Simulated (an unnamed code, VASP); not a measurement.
**One calculation of PbO2, two programs**

The input POSCAR:

```
PbO2
1.0
    0.0000000000      2.7019920000      2.7019920000
    2.7019920000      0.0000000000      2.7019920000
    2.7019920000      2.7019920000      0.0000000000
Pb O
1 2
Direct
    0.0000000000      0.0000000000      0.0000000000
    0.7500000000      0.7500000000      0.7500000000
    0.2500000000      0.2500000000      0.2500000000
```

File INCAR.step1:

```
SYSTEM = PbO2
PREC     = Accurate       ! precision mode
ENCUT    = 520            ! plane-wave cutoff, eV
EDIFF    = 1E-5           ! SCF threshold, eV
ISMEAR   = -1             ! smearing method
SIGMA    = 0.05           ! smearing width, eV
LREAL    = .FALSE.        ! projectors in reciprocal space
LASPH    = .TRUE.         ! aspherical terms in the spheres
NELM     = 80             ! most SCF steps
ALGO     = Normal         ! electronic algorithm
ISIF     = 2              ! what is computed and relaxed
LWAVE    = .TRUE.         ! write WAVECAR
LCHARG   = .FALSE.        ! write CHGCAR
GGA      = PE             ! functional
NBANDS   = 20             ! bands
```

INCAR.step2

```
SYSTEM = PbO2
PREC     = Accurate       ! precision mode
ENCUT    = 520            ! plane-wave cutoff, eV
EDIFF    = 1E-6           ! SCF threshold, eV
ISMEAR   = -1             ! smearing method
SIGMA    = 0.05           ! smearing width, eV
LREAL    = .FALSE.        ! projectors in reciprocal space
LASPH    = .TRUE.         ! aspherical terms in the spheres
NELM     = 80             ! most SCF steps
ALGO     = Normal         ! electronic algorithm
ISIF     = 2              ! what is computed and relaxed
LWAVE    = .FALSE.        ! write WAVECAR
LCHARG   = .FALSE.        ! write CHGCAR
GGA      = PE             ! functional
LHFCALC  = .TRUE.         ! exact exchange
HFSCREEN = 0.2079         ! screening, 1/A
PRECFOCK = Normal       
ISTART   = 1            
NBANDS   = 20             ! bands
```

File KPOINTS:

```
regular mesh
0
G
  6 6 6
  0 0 0
```

The input input:

```
crystal:
  lattice:
    - [0.0, 2.701992, 2.701992]
    - [2.701992, 0.0, 2.701992]
    - [2.701992, 2.701992, 0.0]
  atoms:
    - { symbol: Pb, position: [0.0, 0.0, 0.0] }
    - { symbol: O, position: [0.75, 0.75, 0.75] }
    - { symbol: O, position: [0.25, 0.25, 0.25] }
hamiltonian:
  xc: hse06
  pseudopotentials: { kind: paw }
kpoints:
  mp_grid: { grid: [6, 6, 6] }
  band_path:
    path:
      - [[0.0, 0.0, 0.0], [0.5, 0.0, 0.5], [0.5, 0.25, 0.75], [0.375, 0.375, 0.75], [0.0, 0.0, 0.0], [0.5, 0.5, 0.5], [0.625, 0.25, 0.625], [0.5, 0.25, 0.75], [0.5, 0.5, 0.5], [0.375, 0.375, 0.75]]
      - [[0.625, 0.25, 0.625], [0.5, 0.0, 0.5]]
    npoints: 4
scf:
  occupations: { method: fermi_dirac, width: 0.05 }
  n_extra_bands: 7
output:
  forces: true
  stress: true
  eigenvalues: true
  fatbands: false
```

Alike in both runs: functional HSE06; k mesh 6 × 6 × 6; occupations fermi-dirac, width 0.05 eV; no spin polarisation.

```csv
,VASP,unnamed code
version,VASP 6.6.1,unnamed code
potentials or method,"VASP PAW PBE potentials, release 64 (Pb_d, O)",unnamed-code PAW
plane-wave cutoff (eV),520,420
valence electrons in the cell,26,26
task,single point,band structure
```

The unnamed code gave:

```
gap on the k mesh at the Fermi level (eV) : none
pressure (GPa)                            : -11.3
```

Which values does VASP return?

gap on the k mesh at the Fermi level (eV): none; pressure (GPa): -11.0.

A gap of «none» marks a metal or a gap that the smearing closes. With one functional, cell and mesh, what is left measures potentials, basis and numerics.

Neither program's run includes spin-orbit coupling.

How long it took:

|  | VASP | unnamed code |
| --- | --- | --- |
| wall time | not given | 66 s |
| run on | 1 core | 2 threads |
| processor | virtual AMD Turin | AMD EPYC 7R13 (Zen 3) |
| GPUs | none | 1 NVIDIA H100 GPU |
| launch command | `mpirun -np 1 vasp_std > vasp.out` | not recorded |

Each run was timed once on a shared host, so it is rough. A time includes anything else that the run computed. The unnamed code was a development build. These times show the scale of the cost.
